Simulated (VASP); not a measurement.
# Ge (Fd-3m) in VASP: further runs, part 2 of 2

VASP 6.6.1. Earlier steps stand in the parts before.

## (4) Single point, PBEsol

This run uses another cell than the first one, of 13.41 Å³/atom.

The input, INCAR:

```
SYSTEM = Ge
ALGO     = Normal         ! electronic algorithm
EDIFF    = 1E-6           ! SCF threshold, eV
ENCUT    = 520            ! plane-wave cutoff, eV
GGA      = PS             ! functional
ISIF     = 2              ! what is computed and relaxed
ISMEAR   = -1             ! smearing method
LASPH    = .TRUE.         ! aspherical terms in the spheres
LCHARG   = .FALSE.        ! write CHGCAR
LREAL    = .FALSE.        ! projectors in reciprocal space
LWAVE    = .FALSE.        ! write WAVECAR
NBANDS   = 21             ! bands
NELM     = 80             ! most SCF steps
PREC     = Accurate       ! precision mode
SIGMA    = 0.08           ! smearing width, eV
```

The input, KPOINTS:

```
k-points
0
G
  14 14 14
  0 0 0
```

The input, POSCAR:

```
Ge
1.0
    0.0000000000      2.3759867356      2.3759867356
    2.3759867356      0.0000000000      2.3759867356
    2.3759867356      2.3759867356      0.0000000000
Ge
2
Direct
   -0.1250000000     -0.1250000000     -0.1250000000
    0.1250000000      0.1250000000      0.1250000000
```

Potentials or basis: VASP PAW PBE potentials, release 64 (Ge_d).

Started as:

```sh
$ cat potpaw_PBE.64/Ge_d/POTCAR > POTCAR
$ mpirun -np 1 vasp_std > vasp.out
```

OUTCAR:

```text
SYSTEM = Ge
   EDIFF = 1E-6
   ENCUT = 520
   GGA = PS
   ISIF = 2
   ISMEAR = -1
   LASPH = .TRUE.
   LREAL = .FALSE.
   NELM = 80
   PREC = Accurate

 ion  position               nearest neighbor table
   1  0.875  0.875  0.875-   2 2.06   2 2.06   2 2.06   2 2.06
   2  0.125  0.125  0.125-   1 2.06   1 2.06   1 2.06   1 2.06

  LATTYP: Found a face centered cubic cell.
 ALAT       =     4.7519734712

  Lattice vectors:

 A1 = (   0.0000000000,   2.3759867356,   2.3759867356)
 A2 = (   2.3759867356,   0.0000000000,   2.3759867356)
 A3 = (   2.3759867356,   2.3759867356,   0.0000000000)

Analysis of symmetry for initial positions (statically):
=====================================================================
 Subroutine PRICEL returns:
 Original cell was already a primitive cell.

 Routine SETGRP: Setting up the symmetry group for a
 face centered cubic supercell.

 Subroutine GETGRP returns: Found 48 space group operations
 (whereof 12 operations were pure point group operations)
 out of a pool of 48 trial point group operations.

The static configuration has the point symmetry D_3d.
 The point group associated with its full space group is O_h .

Analysis of symmetry for dynamics (positions and initial velocities):
=====================================================================
 Subroutine PRICEL returns:
 Original cell was already a primitive cell.

 Routine SETGRP: Setting up the symmetry group for a
 face centered cubic supercell.

 Subroutine GETGRP returns: Found 48 space group operations
 (whereof 12 operations were pure point group operations)
 out of a pool of 48 trial point group operations.

The dynamic configuration has the point symmetry D_3d.
 The point group associated with its full space group is O_h .

 Subroutine INISYM returns: Found 48 space group operations
 (whereof 12 operations are pure point group operations),
 and found     1 'primitive' translations

----------------------------------------------------------------------------------------

                                     Primitive cell

  volume of cell :      26.8264

  direct lattice vectors                    reciprocal lattice vectors
     0.000000000  2.375986736  2.375986736    -0.210438885  0.210438885  0.210438885
     2.375986736  0.000000000  2.375986736     0.210438885 -0.210438885  0.210438885
     2.375986736  2.375986736  0.000000000     0.210438885  0.210438885 -0.210438885

  length of vectors
     3.360152666  3.360152666  3.360152666     0.364490841  0.364490841  0.364490841

  position of ions in fractional coordinates (direct lattice)
     0.875000000  0.875000000  0.875000000
     0.125000000  0.125000000  0.125000000

  ion indices of the primitive-cell ions
   primitive index   ion index
                 1           1
                 2           2

----------------------------------------------------------------------------------------

 KPOINTS: k-points

Automatic generation of k-mesh.
 Grid dimensions read from file:
 generate k-points for:   14   14   14

 Generating k-lattice:

  Cartesian coordinates                     Fractional coordinates (reciprocal lattice)
    -0.015031349  0.015031349  0.015031349     0.071428571  0.000000000  0.000000000
     0.015031349 -0.015031349  0.015031349     0.000000000  0.071428571  0.000000000
     0.015031349  0.015031349 -0.015031349     0.000000000  0.000000000  0.071428571

  Length of vectors
     0.026035060  0.026035060  0.026035060

  Shift w.r.t. Gamma in fractional coordinates (k-lattice)
     0.000000000  0.000000000  0.000000000

 Subroutine IBZKPT returns following result:
 ===========================================

 Found    104 irreducible k-points:

 Following reciprocal coordinates:
            Coordinates               Weight
  0.000000  0.000000  0.000000      1.000000
  0.071429  0.000000  0.000000      8.000000
  0.142857  0.000000  0.000000      8.000000
  0.214286  0.000000  0.000000      8.000000
  0.285714  0.000000  0.000000      8.000000
  0.357143  0.000000  0.000000      8.000000
[... 16 lines left out ...]
  0.214286  0.142857  0.000000     24.000000
  0.285714  0.142857  0.000000     24.000000
 [... further k-points ...]
   k-points           NKPTS =    104   k-points in BZ     NKDIM =    104   number of bands    NBANDS=     21
   number of dos      NEDOS =    301   number of ions     NIONS =      2
   total plane-waves  NPLWV =  21952
   dimension x,y,z NGX =    28 NGY =   28 NGZ =   28
   dimension x,y,z NGXF=    56 NGYF=   56 NGZF=   56
   ions per type =               2
   NGX,Y,Z   is equivalent  to a cutoff of  13.85, 13.85, 13.85 a.u.
   NGXF,Y,Z  is equivalent  to a cutoff of  27.71, 27.71, 27.71 a.u.
 SYSTEM =  Ge
   PREC   = accura    normal or accurate (medium, high low for compatibility)
   ISTART =      0    job   : 0-new  1-cont  2-samecut
   ICHARG =      2    charge: 1-file 2-atom 10-const
   ISPIN  =      1    spin polarized calculation?
   LNONCOLLINEAR =      F non collinear calculations
   LSORBIT =      F    spin-orbit coupling
   LASPH  =      T    aspherical Exc in radial PAW
   ENCUT  =  520.0 eV  38.22 Ry    6.18 a.u.   6.25  6.25  6.25*2*pi/ulx,y,z
   NELM   =     80;   NELMIN=  2; NELMDL= -5     # of ELM steps
   EDIFF  = 0.1E-05   stopping-criterion for ELM
   LREAL  =      F    real-space projection
   EDIFFG = 0.1E-04   stopping-criterion for IOM
   NSW    =      0    number of steps for IOM
   IBRION =     -1    ionic relax: 0-MD 1-quasi-New 2-CG
   NFREE  =      0    steps in history (QN), initial steepest desc. (CG)
   ISIF   =      2    stress and relaxation
   ISYM   =      2    0-nonsym 1-usesym 2-fastsym
   POTIM  = 0.5000    time-step for ionic-motion
   TEBEG  =    0.0;   TEEND  =   0.0 temperature during run
   PSTRESS=    0.0 pullay stress
   NELECT =      28.0000    total number of electrons
   NUPDOWN=      -1.0000    fix difference up-down
   EMIN   =  10.00;   EMAX   =-10.00  energy-range for DOS
   EFERMI =   0.00;   METHOD = LEGACY
   ISMEAR =    -1;   SIGMA  =   0.08  broadening in eV -4-tet -1-fermi 0-gaus
   EFERMI_NEDOS =   21; number of points for ismear=-14 and -15
   IALGO  =     38    algorithm
   IMIX   =      4    mixing-type and parameters
     AMIX     =   0.40;   BMIX     =  1.00
     AMIX_MAG =   1.60;   BMIX_MAG =  1.00
  volume/ion in A,a.u.               =      13.41        90.52
  Fermi-wavevector in a.u.,A,eV,Ry     =   1.660632  3.138140 37.520784  2.757700
  Thomas-Fermi vector in A             =   2.747835
   LORBIT       =      0    0 simple, 1 ext, 2 COOP (PROOUT), +10 PAW based schemes
   GGA     = PS    functional components
   LHFCALC =     F    Hartree Fock is set to
   AEXX    =    0.0000 exact exchange contribution
   IVDW    =     0    specifies the selected vdW correction
   LEPSILON=     F    determine dielectric tensor
   LRPA    =     F    only Hartree local field effects (RPA)
 non-spin polarized calculation
  energy-cutoff  :      520.00
  volume of cell :       26.83
 maximum number of plane-waves:       740
 NGX is ok and might be reduce to    28

 number of electron      28.0000020 magnetization

 Free energy of the ion-electron system (eV)
  ---------------------------------------------------
  ext. energy  EPLUGINS =         0.00000000
  ---------------------------------------------------
  free energy    TOTEN  =        -5.47996373 eV

  energy without entropy =       -5.47583662  energy(sigma->0) =       -5.47790017

 E-fermi :  11.2493     XC(G=0): -12.8921

 val. band max:       11.2350108366   @ k =   0.5000   0.4286   0.0000
 cond. band min:      11.3536879221   @ k =   0.4286   0.3571   0.0000
 fundamental gap:      0.1186770855
 Fermi energy:        11.2493196063

 k-point     1 :       0.0000    0.0000    0.0000
  band No.  band energies     occupation
      1     -14.9320      2.00000
      2     -14.9320      2.00000
      3     -14.9320      2.00000
      4     -14.8388      2.00000
      5     -14.8388      2.00000
      6     -14.1058      2.00000
[... 13 lines left out ...]
     20      22.7063      0.00000
     21      22.7063      0.00000
[... 529 lines left out ...]
 k-point    24 :       0.2857    0.1429    0.0000
  band No.  band energies     occupation
      1     -15.0287      2.00000
      2     -14.9781      2.00000
      3     -14.9269      2.00000
      4     -14.7287      2.00000
      5     -14.6337      2.00000
      6     -14.3282      2.00000
[... 13 lines left out ...]
     20      22.9215      0.00000
     21      23.2803      0.00000

 [... further k-points ...]

------------------------ aborting loop because EDIFF is reached ----------------------------------------

  FORCE on cell =-STRESS in cart. coord.  units (eV):
  Direction    XX          YY          ZZ          XY          YZ          ZX
  --------------------------------------------------------------------------------------
  -------------------------------------------------------------------------------------
  Total       20.2300345     20.2300345     20.2300345      0.0000000      0.0000000      0.0000000
  in kB     1208.2176455   1208.2176455   1208.2176455      0.0000000      0.0000000      0.0000000
  external PRESSURE =    1208.2176455 kB  Pullay stress =       0.0000000 kB

 VOLUME and BASIS-vectors are now :
 -----------------------------------------------------------------------------
  energy-cutoff  :      520.00
  volume of cell :       26.83
      direct lattice vectors                 reciprocal lattice vectors
     0.000000000  2.375986736  2.375986736    -0.210438885  0.210438885  0.210438885
     2.375986736  0.000000000  2.375986736     0.210438885 -0.210438885  0.210438885
     2.375986736  2.375986736  0.000000000     0.210438885  0.210438885 -0.210438885

 POSITION                                       TOTAL-FORCE (eV/Angst)
 -----------------------------------------------------------------------------------
      4.15798      4.15798      4.15798        -0.000000     -0.000000     -0.000000
      0.59400      0.59400      0.59400         0.000000      0.000000      0.000000
 -----------------------------------------------------------------------------------
    total drift:                                0.000000     -0.000000     -0.000000

  FREE ENERGIE OF THE ION-ELECTRON SYSTEM (eV)
  ---------------------------------------------------
  free  energy   TOTEN  =        -5.4799637267 eV

  energy  without entropy=       -5.4758366198  energy(sigma->0) =       -5.47790017
```

It took 23 s on 1 thread of Intel Xeon 8481C, shared host; peak memory 0.19 GiB.

What came out:

| Item | Value |
| --- | --- |
| Free energy | -5.4800 eV |
| Pressure | 120.8 GPa |
| Band gap on the k mesh | zero (bands 14 and 15 overlap by 0.72 eV) |

Levels at points of the mesh, in eV from the Fermi level:
```
           k point  band 11  band 12  band 13  band 14  band 15  band 16  band 17  band 18
(0.00, 0.00, 0.00)   -17.73     0.49     0.49     0.49     2.91     2.91     2.91     5.85
(0.50, 0.00, 0.00)   -13.86   -11.06    -2.03    -2.03     2.62     4.00     4.00     6.96
(0.50, 0.50, 0.00)   -11.37   -11.37    -5.13    -5.13    -0.08    -0.08    14.84    14.84
```

Caveat: the cell stands under pressure; semilocal functionals underestimate gaps, and a narrow one can read as zero; the PAW data sets were made with another functional, which shifts forces and pressure a little.

## (5) Summary

```tsv
task	cell	cutoff (eV)	gap on the mesh (eV)	pressure (GPa)
relaxation of cell and atoms	relaxed to 120 GPa from a = 3.231 Å, angles 60.0°, 2 atoms	600	none	120.0
single point	a = 3.361 Å, angles 60.0°, 2 atoms	520	none	120.4
single point	a = 3.360 Å, angles 60.0°, 2 atoms	520	none	120.8
```

Alike in all rows: level PBEsol; potentials or basis VASP PAW PBE potentials, release 64 (Ge_d); no spin polarisation; k mesh 14 × 14 × 14; smearing fermi-dirac 0.08 eV.

Caveats: semilocal functionals underestimate gaps, and a narrow one can read as zero; the PAW data sets were made with another functional, which shifts forces and pressure a little; the cell stands under pressure (at least some runs); the cell is relaxed towards a set pressure, so the run minimises the enthalpy, not the energy (at least some runs).

Total energies depend on the potentials used, so only differences within one code and one set of settings carry meaning.

The gap in the log of VASP goes by the Fermi energy; the results here count the filled bands.